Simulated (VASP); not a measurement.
# Hf3N2 in VASP: further runs

Hf3N2 is run at these levels: PBEsol; tasks: single point.

All numbers are computed with VASP 6.6.1; they aren't measurements. Logs are shortened: lines on timing, memory, paths and dates and some standing lists are left out, and cuts for length are marked.

## Step 1: The cell of the first run

The structure is trigonal, space group R-3m (No. 166). Conventional cell: a = 3.199 Å, b = 3.199 Å, c = 23.265 Å, α = 90.00°, β = 90.00°, γ = 120.00°. Hf (site symmetry 3m) has 3 N at 2.29 Å within 3.0 Å. Hf (site symmetry -3m) has 6 N at 2.24 Å within 3.0 Å. N (site symmetry 3m) has 6 Hf at 2.24 to 2.29 Å within 3.0 Å.

## Step 2: Single point, PBEsol

Input file INCAR:

```
PREC     = Accurate       # precision mode
ENCUT    = 520            # plane-wave cutoff, eV
EDIFF    = 1E-6           # SCF threshold, eV
ISMEAR   = 0              # smearing method
SIGMA    = 0.1            # smearing width, eV
LREAL    = F              # projectors in reciprocal space
LASPH    = T              # aspherical terms in the spheres
NELM     = 80             # most SCF steps
ALGO     = Normal         # electronic algorithm
ISIF     = 2              # what is computed and relaxed
LWAVE    = F              # write WAVECAR
LCHARG   = F              # write CHGCAR
GGA      = PS             # functional
NBANDS   = 28             # bands
```

Input file KPOINTS:

```
regular mesh
0
Gamma
  6 6 6
```

Input file POSCAR:

```
Hf3N2
1.0
    1.5994260774      0.9234290764      7.7548432223
   -1.5994260774      0.9234290764      7.7548432223
    0.0000000000     -1.8468581527      7.7548432223
Hf N
3 2
Direct
    0.7794186600      0.7794186600      0.7794186600
    0.2205813400      0.2205813400      0.2205813400
    0.0000000000      0.0000000000      0.0000000000
    0.6119155300      0.6119155300      0.6119155300
    0.3880844700      0.3880844700      0.3880844700
```

Potentials or basis: VASP PAW PBE potentials, release 64 (Hf_pv, N).

Command:

```console
$ cat potpaw_PBE.64/Hf_pv/POTCAR potpaw_PBE.64/N/POTCAR > POTCAR
$ mpirun -np 1 vasp_std > vasp.out
```

OUTCAR:

```text
PREC = Accurate
   ENCUT = 520
   EDIFF = 1E-6
   ISMEAR = 0
   LREAL = F
   LASPH = T
   NELM = 80
   ISIF = 2
   GGA = PS

 ion  position               nearest neighbor table
   1  0.779  0.779  0.779-   5 2.29   5 2.29   5 2.29   2 3.12   2 3.12   2 3.12   3 3.21   3 3.21
                             3 3.21
   2  0.221  0.221  0.221-   4 2.29   4 2.29   4 2.29   1 3.12   1 3.12   1 3.12   3 3.21   3 3.21
                             3 3.21
   3  0.000  0.000  0.000-   4 2.24   4 2.24   5 2.24   5 2.24   4 2.24   5 2.24   2 3.21   1 3.21
                             2 3.21   1 3.21   2 3.21   1 3.21
   4  0.612  0.612  0.612-   3 2.24   3 2.24   3 2.24   2 2.29   2 2.29   2 2.29
   5  0.388  0.388  0.388-   3 2.24   3 2.24   3 2.24   1 2.29   1 2.29   1 2.29

  LATTYP: Found a trigonal (rhomboedric) cell.
 ALAT       =     7.9717299527
 COS(alpha) =     0.9194893776

  Lattice vectors:

 A1 = (   1.5994260774,   0.9234290764,   7.7548432223)
 A2 = (  -1.5994260774,   0.9234290764,   7.7548432223)
 A3 = (   0.0000000000,  -1.8468581527,   7.7548432223)

Analysis of symmetry for initial positions (statically):
=====================================================================
 Subroutine PRICEL returns:
 Original cell was already a primitive cell.

 Routine SETGRP: Setting up the symmetry group for a
 trigonal (rhombohedral) supercell.

 Subroutine GETGRP returns: Found 12 space group operations
 (whereof 12 operations were pure point group operations)
 out of a pool of 12 trial point group operations.

The static configuration has the point symmetry D_3d.

Analysis of symmetry for dynamics (positions and initial velocities):
=====================================================================
 Subroutine PRICEL returns:
 Original cell was already a primitive cell.

 Routine SETGRP: Setting up the symmetry group for a
 trigonal (rhombohedral) supercell.

 Subroutine GETGRP returns: Found 12 space group operations
 (whereof 12 operations were pure point group operations)
 out of a pool of 12 trial point group operations.

The dynamic configuration has the point symmetry D_3d.

 Subroutine INISYM returns: Found 12 space group operations
 (whereof 12 operations are pure point group operations),
 and found     1 'primitive' translations

----------------------------------------------------------------------------------------

                                     Primitive cell

  volume of cell :      68.7214

  direct lattice vectors                    reciprocal lattice vectors
     1.599426077  0.923429076  7.754843222     0.312612134  0.180486700  0.042983891
    -1.599426077  0.923429076  7.754843222    -0.312612134  0.180486700  0.042983891
     0.000000000 -1.846858153  7.754843222     0.000000000 -0.360973400  0.042983891

  length of vectors
     7.971729953  7.971729953  7.971729953     0.363523604  0.363523604  0.363523604

  position of ions in fractional coordinates (direct lattice)
     0.779418660  0.779418660  0.779418660
     0.220581340  0.220581340  0.220581340
     0.000000000  0.000000000  0.000000000
     0.611915530  0.611915530  0.611915530
     0.388084470  0.388084470  0.388084470

  ion indices of the primitive-cell ions
   primitive index   ion index
                 1           1
                 2           2
                 3           3
                 4           4
                 5           5

----------------------------------------------------------------------------------------

 KPOINTS: regular mesh

Automatic generation of k-mesh.
 Grid dimensions read from file:
 generate k-points for:    6    6    6

 Generating k-lattice:

  Cartesian coordinates                     Fractional coordinates (reciprocal lattice)
     0.052102022  0.030081117  0.007163982     0.166666667 -0.000000000  0.000000000
    -0.052102022  0.030081117  0.007163982    -0.000000000  0.166666667  0.000000000
     0.000000000 -0.060162233  0.007163982     0.000000000  0.000000000  0.166666667

  Length of vectors
     0.060587267  0.060587267  0.060587267

  Shift w.r.t. Gamma in fractional coordinates (k-lattice)
     0.000000000  0.000000000  0.000000000

 Subroutine IBZKPT returns following result:
 ===========================================

 Found     32 irreducible k-points:

 Following reciprocal coordinates:
            Coordinates               Weight
  0.000000  0.000000  0.000000      1.000000
  0.166667  0.000000  0.000000      6.000000
  0.333333  0.000000  0.000000      6.000000
  0.500000  0.000000  0.000000      3.000000
  0.166667  0.166667  0.000000      6.000000
  0.333333  0.166667  0.000000     12.000000
[... 16 lines left out ...]
  0.500000  0.500000  0.166667      6.000000
 -0.333333  0.500000  0.166667     12.000000
 [... further k-points ...]
   k-points           NKPTS =     32   k-points in BZ     NKDIM =     32   number of bands    NBANDS=     28
   number of dos      NEDOS =    301   number of ions     NIONS =      5
   total plane-waves  NPLWV = 216000
   dimension x,y,z NGX =    60 NGY =   60 NGZ =   60
   dimension x,y,z NGXF=   120 NGYF=  120 NGZF=  120
   ions per type =               3   2
   NGX,Y,Z   is equivalent  to a cutoff of  12.51, 12.51, 12.51 a.u.
   NGXF,Y,Z  is equivalent  to a cutoff of  25.03, 25.03, 25.03 a.u.
 SYSTEM =  unknown system
   PREC   = accura    normal or accurate (medium, high low for compatibility)
   ISTART =      0    job   : 0-new  1-cont  2-samecut
   ICHARG =      2    charge: 1-file 2-atom 10-const
   ISPIN  =      1    spin polarized calculation?
   LNONCOLLINEAR =      F non collinear calculations
   LSORBIT =      F    spin-orbit coupling
   LASPH  =      T    aspherical Exc in radial PAW
   ENCUT  =  520.0 eV  38.22 Ry    6.18 a.u.  14.82 14.82 14.82*2*pi/ulx,y,z
   NELM   =     80;   NELMIN=  2; NELMDL= -5     # of ELM steps
   EDIFF  = 0.1E-05   stopping-criterion for ELM
   LREAL  =      F    real-space projection
   EDIFFG = 0.1E-04   stopping-criterion for IOM
   NSW    =      0    number of steps for IOM
   IBRION =     -1    ionic relax: 0-MD 1-quasi-New 2-CG
   NFREE  =      0    steps in history (QN), initial steepest desc. (CG)
   ISIF   =      2    stress and relaxation
   ISYM   =      2    0-nonsym 1-usesym 2-fastsym
   POTIM  = 0.5000    time-step for ionic-motion
   TEBEG  =    0.0;   TEEND  =   0.0 temperature during run
   PSTRESS=    0.0 pullay stress
   NELECT =      40.0000    total number of electrons
   NUPDOWN=      -1.0000    fix difference up-down
   EMIN   =  10.00;   EMAX   =-10.00  energy-range for DOS
   EFERMI =   0.00;   METHOD = LEGACY
   ISMEAR =     0;   SIGMA  =   0.10  broadening in eV -4-tet -1-fermi 0-gaus
   EFERMI_NEDOS =   21; number of points for ismear=-14 and -15
   IALGO  =     38    algorithm
   IMIX   =      4    mixing-type and parameters
     AMIX     =   0.40;   BMIX     =  1.00
     AMIX_MAG =   1.60;   BMIX_MAG =  1.00
  volume/ion in A,a.u.               =      13.74        92.75
  Fermi-wavevector in a.u.,A,eV,Ry     =   1.366881  2.583031 25.420646  1.868365
  Thomas-Fermi vector in A             =   2.492983
   LORBIT       =      0    0 simple, 1 ext, 2 COOP (PROOUT), +10 PAW based schemes
   GGA     = PS    functional components
   LHFCALC =     F    Hartree Fock is set to
   AEXX    =    0.0000 exact exchange contribution
   IVDW    =     0    specifies the selected vdW correction
   LEPSILON=     F    determine dielectric tensor
   LRPA    =     F    only Hartree local field effects (RPA)
 non-spin polarized calculation
 Gauss-broadening in eV      SIGMA  =   0.10
  energy-cutoff  :      520.00
  volume of cell :       68.72
 maximum number of plane-waves:      1868
   NGX = 29   NGY = 29   NGZ = 29

 number of electron      40.0000000 magnetization

 Free energy of the ion-electron system (eV)
  ---------------------------------------------------
  ext. energy  EPLUGINS =         0.00000000
  ---------------------------------------------------
  free energy    TOTEN  =       -56.81547232 eV

  energy without entropy =      -56.80699583  energy(sigma->0) =      -56.81123408

 E-fermi :   6.5526     XC(G=0): -12.3984

 val. band max:        6.5520821160   @ k =   0.1667   0.1667   0.0000
 cond. band min:       6.5835564403   @ k =   0.5000   0.1667   0.1667
 fundamental gap:      0.0314743243
 Fermi energy:         6.5525880441

 k-point     1 :       0.0000    0.0000    0.0000
  band No.  band energies     occupation
      1     -24.8755      2.00000
      2     -24.3654      2.00000
      3     -24.3654      2.00000
      4     -24.1678      2.00000
      5     -23.6206      2.00000
      6     -23.5524      2.00000
[... 20 lines left out ...]
     27       9.3283      0.00000
     28      10.2815      0.00000

 k-point     2 :       0.1667    0.0000    0.0000
  band No.  band energies     occupation
      1     -24.8285      2.00000
      2     -24.5763      2.00000
      3     -24.4064      2.00000
      4     -24.0910      2.00000
      5     -23.7359      2.00000
      6     -23.6561      2.00000
[... 20 lines left out ...]
     27      10.0662      0.00000
     28      10.5816      0.00000

 k-point     3 :       0.3333    0.0000    0.0000
  band No.  band energies     occupation
      1     -24.9414      2.00000
      2     -24.7317      2.00000
      3     -24.4873      2.00000
      4     -24.0619      2.00000
      5     -24.0028      2.00000
      6     -23.8729      2.00000
[... 20 lines left out ...]
     27      11.0920      0.00000
     28      11.5280      0.00000

 k-point     4 :       0.5000    0.0000    0.0000
  band No.  band energies     occupation
      1     -25.1111      2.00000
      2     -24.6879      2.00000
      3     -24.5272      2.00000
      4     -24.1739      2.00000
      5     -24.1298      2.00000
      6     -23.8314      2.00000
[... 20 lines left out ...]
     27      12.3386      0.00000
     28      12.3760      0.00000

 k-point     5 :       0.1667    0.1667    0.0000
  band No.  band energies     occupation
      1     -24.8304      2.00000
      2     -24.5775      2.00000
      3     -24.4065      2.00000
      4     -24.0813      2.00000
      5     -23.7436      2.00000
      6     -23.6452      2.00000
[... 20 lines left out ...]
     27      10.0236      0.00000
     28      10.0507      0.00000

 k-point     6 :       0.3333    0.1667    0.0000
  band No.  band energies     occupation
      1     -24.8174      2.00000
      2     -24.7551      2.00000
      3     -24.5078      2.00000
      4     -24.0219      2.00000
      5     -23.9191      2.00000
      6     -23.8427      2.00000
[... 463 lines left out ...]
      5     -24.0858      2.00000
      6     -23.8708      2.00000
[... 20 lines left out ...]
     27      11.7495      0.00000
     28      12.2922      0.00000

 k-point    22 :      -0.1667    0.3333    0.1667
  band No.  band energies     occupation
      1     -25.0221      2.00000
      2     -24.6743      2.00000
      3     -24.6329      2.00000
      4     -24.1186      2.00000
      5     -24.0515      2.00000
      6     -23.8466      2.00000
[... 20 lines left out ...]
     27      11.6558      0.00000
     28      12.4386      0.00000

 k-point    23 :       0.5000    0.5000    0.1667
  band No.  band energies     occupation
      1     -24.9431      2.00000
      2     -24.7231      2.00000
      3     -24.4878      2.00000
      4     -24.0689      2.00000
      5     -24.0474      2.00000
      6     -23.8084      2.00000
[... 20 lines left out ...]
     27      11.2014      0.00000
     28      11.7173      0.00000

 k-point    24 :      -0.3333    0.5000    0.1667
  band No.  band energies     occupation
      1     -25.0212      2.00000
      2     -24.6664      2.00000
      3     -24.6332      2.00000
      4     -24.1212      2.00000
      5     -24.0697      2.00000
      6     -23.8669      2.00000
[... 20 lines left out ...]
     27      11.6538      0.00000
     28      12.3239      0.00000

 [... further k-points ...]

------------------------ aborting loop because EDIFF is reached ----------------------------------------

  FORCE on cell =-STRESS in cart. coord.  units (eV):
  Direction    XX          YY          ZZ          XY          YZ          ZX
  --------------------------------------------------------------------------------------
  -------------------------------------------------------------------------------------
  Total       -1.5121834     -1.5121834     -1.7769416      0.0000000     -0.0000000      0.0000000
  in kB      -35.2551910    -35.2551910    -41.4277877      0.0000000     -0.0000000      0.0000000
  external PRESSURE =     -37.3127232 kB  Pullay stress =       0.0000000 kB

 VOLUME and BASIS-vectors are now :
 -----------------------------------------------------------------------------
  energy-cutoff  :      520.00
  volume of cell :       68.72
      direct lattice vectors                 reciprocal lattice vectors
     1.599426077  0.923429076  7.754843222     0.312612134  0.180486700  0.042983891
    -1.599426077  0.923429076  7.754843222    -0.312612134  0.180486700  0.042983891
     0.000000000 -1.846858153  7.754843222     0.000000000 -0.360973400  0.042983891

 POSITION                                       TOTAL-FORCE (eV/Angst)
 -----------------------------------------------------------------------------------
      0.00000      0.00000     18.13281         0.000000     -0.000000     -0.342428
      0.00000      0.00000      5.13172         0.000000      0.000000      0.342428
      0.00000      0.00000      0.00000         0.000000      0.000000      0.000000
      0.00000      0.00000     14.23593         0.000000     -0.000000     -0.228561
      0.00000      0.00000      9.02860         0.000000      0.000000      0.228561
 -----------------------------------------------------------------------------------
    total drift:                                0.000000      0.000000     -0.000000

  FREE ENERGIE OF THE ION-ELECTRON SYSTEM (eV)
  ---------------------------------------------------
  free  energy   TOTEN  =       -56.8154723243 eV

  energy  without entropy=      -56.8069958276  energy(sigma->0) =      -56.81123408
```

It took 3.7 min on 1 thread of AMD EPYC 7R13 (Zen 3), shared host; peak memory 0.43 GiB.

Results:

```yaml
Free_energy: -56.8155 eV
Pressure: -3.7 GPa
Largest_force: 0.342 eV/Å
Band_gap_on_the_k_mesh: zero (band 20 reaches 7.25 eV, above the bottom of band 21 at 6.16 eV)
```

Forces on the atoms (eV/Å):
```
Hf   0.000  0.000 -0.342
Hf   0.000  0.000  0.342
Hf   0.000  0.000  0.000
N    0.000  0.000 -0.229
N    0.000  0.000  0.229
```

Caveat: the k points lie up to 0.38 Å⁻¹ apart; the PAW data sets were made with another functional, which shifts forces and pressure a little; spin-orbit coupling is left out, which moves the levels of the heavy elements.

## Step 3: Single point, PBEsol

INCAR is that of step 2.

KPOINTS is that of step 2.

POSCAR is that of step 2.

Potentials or basis: VASP PAW PBE potentials, release 64 (Hf_pv, N).

Command:

```console
$ cat potpaw_PBE.64/Hf_pv/POTCAR potpaw_PBE.64/N/POTCAR > POTCAR
$ mpirun -np 1 vasp_std > vasp.out
```

It took 2.3 min on 1 thread of Intel Xeon 6975P-C (Granite Rapids), shared host; peak memory 0.47 GiB.

Results (log left out):

* Free energy: -56.8155 eV
* Pressure: -3.7 GPa
* Largest force: 0.342 eV/Å
* Band gap on the k mesh: zero (band 20 reaches 7.25 eV, above the bottom of band 21 at 6.16 eV)

Forces in eV/Å, atoms in the order of the input:
```
Hf   0.000  0.000 -0.342
Hf   0.000  0.000  0.342
Hf   0.000  0.000  0.000
N    0.000  0.000 -0.229
N    0.000  0.000  0.229
```

Stress tensor (GPa, compression positive):
```
-3.53  0.00  0.00
 0.00 -3.53  0.00
 0.00  0.00 -4.14
```

Levels at points of the mesh, in eV from the Fermi level:
| k point | band 16 | band 17 | band 18 | band 19 | band 20 | band 21 | band 22 | band 23 | band 24 | band 25 |
| --- | --- | --- | --- | --- | --- | --- | --- | --- | --- | --- |
| (0.00, 0.00, 0.00) | -3.54 | -3.54 | -3.08 | 0.20 | 0.54 | 0.80 | 0.80 | 1.83 | 1.83 | 2.09 |
| (0.50, 0.00, 0.00) | -4.70 | -3.90 | -2.42 | -1.03 | -0.52 | -0.40 | 2.76 | 3.25 | 4.24 | 4.55 |
| (0.50, 0.50, 0.00) | -4.68 | -4.01 | -2.99 | -0.91 | -0.26 | 0.50 | 1.83 | 3.18 | 4.14 | 4.42 |
| (0.50, 0.50, 0.50) | -3.62 | -3.62 | -1.70 | -1.03 | 0.48 | 0.48 | 1.46 | 1.48 | 2.75 | 2.75 |

Caveat: the k points lie up to 0.38 Å⁻¹ apart; the PAW data sets were made with another functional, which shifts forces and pressure a little; spin-orbit coupling is left out, which moves the levels of the heavy elements.

(Continued in part 2 of 2.)
